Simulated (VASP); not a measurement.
# ZnCu2SnS4 (I-4) in VASP: further runs, part 2 of 2

VASP 6.6.1. Earlier steps stand in the parts before.

### Step 3. Single point, PBE

The input, INCAR:

```
SYSTEM = ZnCu2SnS4
ALGO     = Normal         ! electronic algorithm
EDIFF    = 1E-6           ! SCF threshold, eV
ENCUT    = 520            ! plane-wave cutoff, eV
GGA      = PE             ! functional
ISIF     = 2              ! what is computed and relaxed
ISMEAR   = 0              ! smearing method
LASPH    = .True.         ! aspherical terms in the spheres
LCHARG   = .True.         ! write CHGCAR
LELF     = .True.         ! ELF
LREAL    = .False.        ! projectors in reciprocal space
LVHAR    = .True.       
LWAVE    = .False.        ! write WAVECAR
NBANDS   = 46             ! bands
NELM     = 100            ! most SCF steps
PREC     = Accurate       ! precision mode
SIGMA    = 0.1            ! smearing width, eV
```

The input, KPOINTS:

```
k-points
0
Gamma
  10 10 10
  0 0 0
```

The input, POSCAR:

```
ZnCu2SnS4
1.0
   -2.7355785531      2.7355785531      5.4622111813
    2.7355785531     -2.7355785531      5.4622111813
    2.7355785531      2.7355785531     -5.4622111813
Zn Cu Sn S
1 2 1 4
Direct
    0.2500000000      0.7500000000      0.5000000000
    0.0000000000      0.0000000000      0.0000000000
    0.7500000000      0.2500000000      0.5000000000
    0.5000000000      0.5000000000      0.0000000000
    0.3711002332      0.8956013464      1.0079414309
    0.1043986536      0.1123400845      0.4754988868
    0.8876599155      0.3631588023     -0.0079414309
    0.6368411977      0.6288997668      0.5245011132
```

Potentials or basis: VASP PAW PBE potentials, release 64 (Zn, Cu, Sn_d, S).

Command:

```bash
$ cat potpaw_PBE.64/Zn/POTCAR potpaw_PBE.64/Cu/POTCAR potpaw_PBE.64/Sn_d/POTCAR potpaw_PBE.64/S/POTCAR > POTCAR
$ mpirun -np 1 vasp_std > vasp.out
```

OUTCAR:

```text
SYSTEM = ZnCu2SnS4
   EDIFF = 1E-6
   ENCUT = 520
   GGA = PE
   ISIF = 2
   ISMEAR = 0
   LASPH = .True.
   LREAL = .False.
   NELM = 100
   PREC = Accurate

 ion  position               nearest neighbor table
   1  0.250  0.750  0.500-   5 2.37   6 2.37   8 2.37   7 2.37
   2  0.000  0.000  0.000-   6 2.32   7 2.32   8 2.32   5 2.32
   3  0.750  0.250  0.500-   5 2.32   6 2.32   7 2.32   8 2.32
   4  0.500  0.500  0.000-   5 2.47   6 2.47   8 2.47   7 2.47
   5  0.371  0.896  0.008-   3 2.32   2 2.32   1 2.37   4 2.47
   6  0.104  0.112  0.475-   3 2.32   2 2.32   1 2.37   4 2.47
   7  0.888  0.363  0.992-   3 2.32   2 2.32   1 2.37   4 2.47
   8  0.637  0.629  0.525-   3 2.32   2 2.32   1 2.37   4 2.47

  LATTYP: Found a body centered tetragonal cell.
 ALAT       =     5.4711571062
 C/A-ratio  =     1.9967297869

  Lattice vectors:

 A1 = (  -2.7355785531,   2.7355785531,   5.4622111813)
 A2 = (   2.7355785531,  -2.7355785531,   5.4622111813)
 A3 = (   2.7355785531,   2.7355785531,  -5.4622111813)

[... 191 lines left out ...]
 fundamental gap:      0.3916220612
 Fermi energy:         4.7716565072

 k-point     1 :       0.0000    0.0000    0.0000
  band No.  band energies     occupation
      1     -17.5627      2.00000
      2     -17.5591      2.00000
      3     -17.5591      2.00000
      4     -17.4925      2.00000
      5     -17.4883      2.00000
      6      -9.6889      2.00000
[... 1165 lines left out ...]
     45      10.3623      0.00000
     46      10.6211      0.00000

 [... further k-points ...]

------------------------ aborting loop because EDIFF is reached ----------------------------------------

  FORCE on cell =-STRESS in cart. coord.  units (eV):
  Direction    XX          YY          ZZ          XY          YZ          ZX
  --------------------------------------------------------------------------------------
  -------------------------------------------------------------------------------------
  Total        0.0493805      0.0493805      0.1134336      0.0000000      0.0000000      0.0000000
  in kB        0.4838818      0.4838818      1.1115408      0.0000002      0.0000000      0.0000000
  external PRESSURE =       0.6931014 kB  Pullay stress =       0.0000000 kB

 VOLUME and BASIS-vectors are now :
 -----------------------------------------------------------------------------
  energy-cutoff  :      520.00
  volume of cell :      163.50
      direct lattice vectors                 reciprocal lattice vectors
    -2.735578553  2.735578553  5.462211181     0.000000000  0.182776692  0.091538021
     2.735578553 -2.735578553  5.462211181     0.182776692  0.000000000  0.091538021
     2.735578553  2.735578553 -5.462211181     0.182776692  0.182776692  0.000000000

 POSITION                                       TOTAL-FORCE (eV/Angst)
 -----------------------------------------------------------------------------------
      2.73558      0.00000      2.73111         0.000000      0.000000      0.000000
      0.00000      0.00000      0.00000         0.000000     -0.000000     -0.000000
      0.00000      2.73558      2.73111         0.000000      0.000000     -0.000000
      0.00000      0.00000      5.46221         0.000000      0.000000     -0.000000
      1.45654     -1.41309      6.87561        -0.025594      0.014093     -0.013602
      1.32249      1.27904     -1.41340         0.014093      0.025594      0.013602
      1.27904      4.14867      1.41340         0.025594     -0.014093     -0.013602
      1.41309      1.45654      4.04881        -0.014093     -0.025594      0.013602
 -----------------------------------------------------------------------------------
    total drift:                                0.000015      0.000015      0.000018

  FREE ENERGIE OF THE ION-ELECTRON SYSTEM (eV)
  ---------------------------------------------------
  free  energy   TOTEN  =       -32.5991684844 eV

  energy  without entropy=      -32.5989244864  energy(sigma->0) =      -32.59904649
```

stdout:

```text
POSCAR found type information on POSCAR ZnCuSnS
 POSCAR found :  4 types and       8 ions
 scaLAPACK will be used
 LDA part: xc-table for (Slater+PW92), standard interpolation
 POSCAR, INCAR and KPOINTS ok, starting setup
 FFT: planning ... GRIDC
 FFT: planning ... GRID_SOFT
 FFT: planning ... GRID
 WAVECAR not read
 entering main loop
```

It took 18 min on 1 thread of Intel Xeon 6975P-C (Granite Rapids), shared host; peak memory 1.1 GiB.

What came out:

```yaml
Free_energy: -32.5992 eV
Pressure: 0.1 GPa
Largest_force: 0.032 eV/Å
Band_gap_on_the_k_mesh: 0.07 eV
```

Forces in eV/Å, atoms in the order of the input:
```
Zn   0.000  0.000  0.000
Cu   0.000  0.000  0.000
Cu   0.000  0.000  0.000
Sn   0.000  0.000  0.000
S   -0.026  0.014 -0.014
S    0.014  0.026  0.014
S    0.026 -0.014 -0.014
S   -0.014 -0.026  0.014
```

Caveat: the smearing spreads over this small gap; semilocal functionals underestimate gaps, and a narrow one can read as zero; spin-orbit coupling is left out, which moves the levels of the heavy elements.

The gap in the log of VASP goes by the Fermi energy; the results here count the filled bands.